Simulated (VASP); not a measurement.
Wanted: the native input for a VASP 6.6.1 run.

| Property | Result |
| --- | --- |
| Task | single point |
| Functional | PBE |
| Potentials or basis | VASP PAW PBE potentials, release 64 (Ni) |
| Cutoff | 520 eV |
| k mesh | 9 × 12 × 15 |
| Occupations | fermi-dirac, width 0.1 eV |
| Spin | no spin polarisation |
| Dipole correction | no |
| Further INCAR settings | ALGO = Normal; EDIFF = 1e-06; NBANDS = 17; ISYM = 0 |

The structure of Ni lies in POSCAR:

```
Ni
1.0
   -1.7905000000     -1.7905000000     -3.5810000000
    1.7905000000     -1.7905000000      0.0000000000
   -1.7905000000     -1.7905000000      0.0000000000
Ni
2
Direct
    0.0000000000      0.0000000000      0.0000000000
    0.5000000000      0.5000000000      0.0000000000
```

One way to write it, as run:

INCAR

```
  PREC = Accurate
  ENCUT = 520
  EDIFF = 1E-6
  ISMEAR = -1
  SIGMA = 0.1
  LREAL = F
  LASPH = T
  NELM = 60
  ALGO = Normal
  ISIF = 2
  LWAVE = F
  LCHARG = F
  GGA = PE
  NBANDS = 17
  ISYM = 0
```

KPOINTS

```
Automatic mesh
0
Gamma
  9 12 15
```

Potentials or basis: VASP PAW PBE potentials, release 64 (Ni).

Run with:

```bash
$ cat potpaw_PBE.64/Ni/POTCAR > POTCAR
$ mpirun -np 1 vasp_std > vasp.out
```

It gave:

| Quantity | Value |
| --- | --- |
| Pressure | -9.6 GPa |
| Band gap on the k mesh | zero (bands 10 and 11 overlap by 0.59 eV) |

Caveat: the cell stands under tension; the run has no spin polarisation.

It took 4.8 min on 1 thread of Intel Xeon 8259CL, on a shared host, peak memory 0.36 GiB.
